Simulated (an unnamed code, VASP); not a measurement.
## Two plane-wave programs on Ir2Pt

```
CELL_PARAMETERS angstrom
0.00000 2.78538 2.78538
2.78538 0.00000 2.78538
2.78538 2.78538 0.00000
ATOMIC_POSITIONS crystal
Ir 0.25000 0.25000 0.25000
Ir 0.75000 0.75000 0.75000
Pt 0.00000 0.00000 0.00000
```

Change from the starting cell: species swapped into the Ga2Pt type (Fm-3m, No. 225).

Alike in both runs: task relaxation of cell and atoms; functional PBE; k mesh 6 × 6 × 6; occupations gaussian, width 0.1 eV; no spin polarisation.

```csv
,VASP,unnamed code
version,VASP 6.6.1,unnamed code
potentials or method,"VASP PAW PBE potentials, release 64 (Ir, Pt), cutoff 500 eV","scalar-relativistic, plane waves, PAW"
valence electrons in the cell,28,52
```

```csv
,VASP,unnamed code,unnamed code less VASP
"gap on the k mesh at the Fermi level, each at its own relaxed structure (eV)",none,none,-
relaxed volume (Å³/atom),17.63,17.62,-0.010
relaxed length of the cell vector where the two differ most in proportion (Å),4.213,4.212,-0.0008
```

A gap of «none» marks a metal or a gap that the smearing closes. VASP's potentials hold 28 valence electrons a cell and the unnamed code's 52, so a difference there can come from the potentials and not from the codes.

Spin-orbit coupling is off throughout. Noted on VASP's run: the volume moved by over 15 %.

Cost of the runs:

- unnamed code: 13 s of wall time on 1 thread of an Intel Xeon Platinum 8175M (Skylake/Cascade Lake), started by `dft run input.yaml --threads 1 --pin off --max-ram 2560MiB --backend cpu --events-out ev --progress --plain --runs-dir out`.

Each time is that of a single run on a shared host, so it is rough. The unnamed code's time covers its whole relaxation, of 5 steps. The unnamed code was a development build. These times show the scale of the cost.
